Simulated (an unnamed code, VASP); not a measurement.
## Si8BO16: VASP beside the unnamed code

```
CELL_PARAMETERS angstrom
-4.97900 -4.97900 0.00000
4.97900 -4.97900 0.00000
0.00000 0.00000 6.95000
ATOMIC_POSITIONS crystal
Si 0.21046 0.50657 0.00480
Si 0.99878 0.19243 0.22678
Si 0.79460 0.50201 0.52353
Si 0.01430 0.79969 0.75687
Si 0.69835 0.98994 0.99497
Si 0.49935 0.71032 0.26360
Si 0.27669 0.03175 0.49991
Si 0.50143 0.29102 0.75189
O 0.32835 0.57503 0.18993
O 0.94826 0.32278 0.43783
O 0.69364 0.41006 0.70599
O 0.06961 0.67304 0.93937
O 0.92934 0.67315 0.58167
O 0.65497 0.56124 0.35469
O 0.06991 0.33690 0.06919
O 0.34953 0.44164 0.83355
O 0.80254 0.09568 0.17380
O 0.43266 0.86725 0.41190
O 0.20239 0.89658 0.67780
O 0.54126 0.13514 0.91599
O 0.44352 0.18895 0.55464
O 0.15866 0.04564 0.28986
O 0.60141 0.79975 0.07432
O 0.85113 0.94599 0.82724
B 0.06735 0.25398 0.59089
```

Alike in both runs: functional LDA; k mesh 1 × 1 × 1; occupations fermi-dirac, width 0.02 eV; collinear spin.

The unnamed code relaxed the structure, and its values are those at the end. VASP's run is a single point on that final structure, the one shown.

|  | VASP | unnamed code |
| --- | --- | --- |
| version | VASP 6.6.1 | unnamed code |
| potentials or method | VASP PAW LDA potentials, release 64 (Si, O, B), cutoff 520 eV | scalar-relativistic, plane waves, PAW |
| valence electrons in the cell | 131 | 131 |

The unnamed code gave:

* rms of the force components (eV/Å): 0.017
* net moment per atom (μB): 0.04
* size of the moment on the site where the two differ most (μB): 0.18

Q: Which values does VASP return?

A: rms of the force components (eV/Å): 0.028; net moment per atom (μB): 0.04; size of the moment on the site where the two differ most (μB): 0.37.

LDA's correlation is that of Perdew and Zunger in VASP and of Perdew and Wang (1992) in the unnamed code. Site moments also hang on the region over which each program counts them.

Cost of the runs:

|  | VASP | unnamed code |
| --- | --- | --- |
| wall time | not given | 72 s |
| run on | 1 core | 1 thread |
| processor | AMD EPYC 9R45 (Zen 5) | Arm Neoverse V1 |
| launch command | `mpirun -np 1 vasp_gam > vasp.out` | `dft run input.yaml --threads 1 --pin off --max-ram 3072MiB --backend cpu --events-out ev --progress --plain --runs-dir out` |

Each time is that of a single run on a host shared with other jobs, which can slow it. The unnamed code's time covers its whole relaxation, of 17 steps. The unnamed code was a development build. These times show the scale of the cost.
